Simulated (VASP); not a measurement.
Write the native input for VASP 6.6.1 that does the following.

```yaml
Task: single point
Functional: PBEsol
Potentials_or_basis: VASP PAW PBE potentials, release 64 (Hg, S)
Cutoff: 400 eV
k_mesh: 4 × 4 × 2
Occupations: fermi-dirac, width 0.05 eV
Spin: no spin polarisation
Dipole_correction: no
Further_INCAR_settings: ALGO = Normal; EDIFF = 1e-06; NBANDS = 26; NELMDL = -8
```

The structure of HgS lies in POSCAR:

```
HgS
1.0
    4.1963560000      0.0000000000      0.0000000000
   -2.0981780000      3.6341510000      0.0000000000
    0.0000000000      0.0000000000      8.8702530000
Hg S
2 2
Direct
    0.6666666667      0.3333333333      0.3873589109
    0.3333333333      0.6666666667      0.0000952669
    0.6666666667      0.3333333333      0.6776161101
    0.3333333333      0.6666666667      0.2903524661
```

One way to write it, as run:

INCAR

```
PREC = Accurate ; ENCUT = 400
EDIFF = 1E-6 ; ISMEAR = -1
SIGMA = 0.05 ; LREAL = False
LASPH = True ; NELM = 120
ALGO = Normal ; ISIF = 2
LWAVE = False ; LCHARG = True
GGA = PS ; LELF = True
LVHAR = True ; NBANDS = 26
GGA_COMPAT = False ; NELMDL = -8
```

KPOINTS

```
Automatic mesh
0
Gamma
  4 4 2
```

Potentials or basis: VASP PAW PBE potentials, release 64 (Hg, S).

The run is started by

```sh
$ cat potpaw_PBE.64/Hg/POTCAR potpaw_PBE.64/S/POTCAR > POTCAR
$ mpirun -np 1 vasp_std > vasp.out
```

Results of the run:

The largest force is 1.071 eV/Å. The band gap on the k mesh is zero (band 18 reaches 0.17 eV, above the bottom of band 19 at -0.00 eV).

Caveat: the k points lie up to 0.43 Å⁻¹ apart; the PAW data sets were made with another functional, which shifts forces and pressure a little; spin-orbit coupling is left out, which moves the levels of the heavy elements.

It took 50 s on 1 thread of Intel Xeon 8259CL (shared host), peak memory 0.21 GiB.
